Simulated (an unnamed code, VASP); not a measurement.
SnSe in VASP and in the unnamed code

Contents of POSCAR:

```
SnSe
1.0
    0.0000000000      3.3639842884      3.3639842884
    3.3639842884      0.0000000000      3.3639842884
    3.3639842884      3.3639842884      0.0000000000
Sn Se
1 1
Direct
    0.0000000000      0.0000000000      0.0000000000
    0.2500000000      0.2500000000      0.2500000000
```

File INCAR.step1:

```
  PREC = Accurate
  ENCUT = 520
  ISMEAR = -1
  SIGMA = 0.02
  LREAL = F
  LASPH = T
  NELM = 100
  NBANDS = 17
  GGA = PE
  ALGO = Normal
  EDIFF = 1E-4
  LWAVE = T
  LCHARG = F
```

INCAR.step2

```
  PREC = Accurate
  ENCUT = 520
  EDIFF = 1E-6
  ISMEAR = -1
  SIGMA = 0.02
  LREAL = F
  LASPH = T
  NELM = 100
  ALGO = Normal
  ISIF = 2
  LWAVE = F
  LCHARG = F
  METAGGA = R2SCAN
  LMIXTAU = T
  NBANDS = 17
  ISTART = 1
```

File KPOINTS:

```
Automatic mesh
0
Gamma
  6 6 6
```

Input for the unnamed code:

```yaml
crystal:
  lattice:
    - [0.0, 3.3639842884, 3.3639842884]
    - [3.3639842884, 0.0, 3.3639842884]
    - [3.3639842884, 3.3639842884, 0.0]
  atoms:
    - { symbol: Sn, position: [0.0, 0.0, 0.0] }
    - { symbol: Se, position: [0.25, 0.25, 0.25] }
kpoints:
  mp_grid: { grid: [6, 6, 6] }
  band_path:
    path:
      - [0.0, 0.0, 0.0]
      - [-0.5, -0.5, 0.0]
      - [-0.375, -0.375, 0.25]
      - [-0.375, 0.0, 0.375]
      - [0.0, 0.0, 0.5]
      - [-0.5, -0.25, 0.25]
    npoints: 1
hamiltonian:
  xc: r2scan
scf:
  occupations: { method: fermi_dirac, width: 0.02 }
  n_extra_bands: 4
output:
  forces: true
  stress: true
  eigenvalues: true
```

Alike in both runs: task single point; functional r2SCAN; k mesh 6 × 6 × 6; occupations fermi-dirac, width 0.02 eV; no spin polarisation.

|  | VASP | unnamed code |
| --- | --- | --- |
| version | VASP 6.6.1 | unnamed code |
| potentials or method | VASP PAW PBE potentials, release 64 (Sn_d, Se) | plane waves, PAW |
| plane-wave cutoff (eV) | 520 | 500 |
| valence electrons in the cell | 20 | 30 |

```csv
,VASP,unnamed code,unnamed code less VASP
pressure (GPa),0.0,0.0,0.00
```

VASP's potentials were made for PBE, not for r2SCAN. VASP's potentials hold 20 valence electrons a cell and the unnamed code's 30, so a difference there can come from the potentials and not from the codes.

How long it took:

|  | VASP | unnamed code |
| --- | --- | --- |
| wall time | not given | 3.7 s |
| run on | 1 core | 2 threads |
| processor | Intel Xeon 6975P-C (Granite Rapids) | Arm Neoverse V2 |
| launch command | `mpirun -np 1 vasp_std > vasp.out` | `dft run input.yaml --threads 2 --pin off --max-ram 2764MiB --backend cpu --events-out ev --progress --plain --runs-dir out` |

Each run was timed once on a host shared with other jobs, which can slow it. A time includes anything else that the run computed. The unnamed code was a development build.
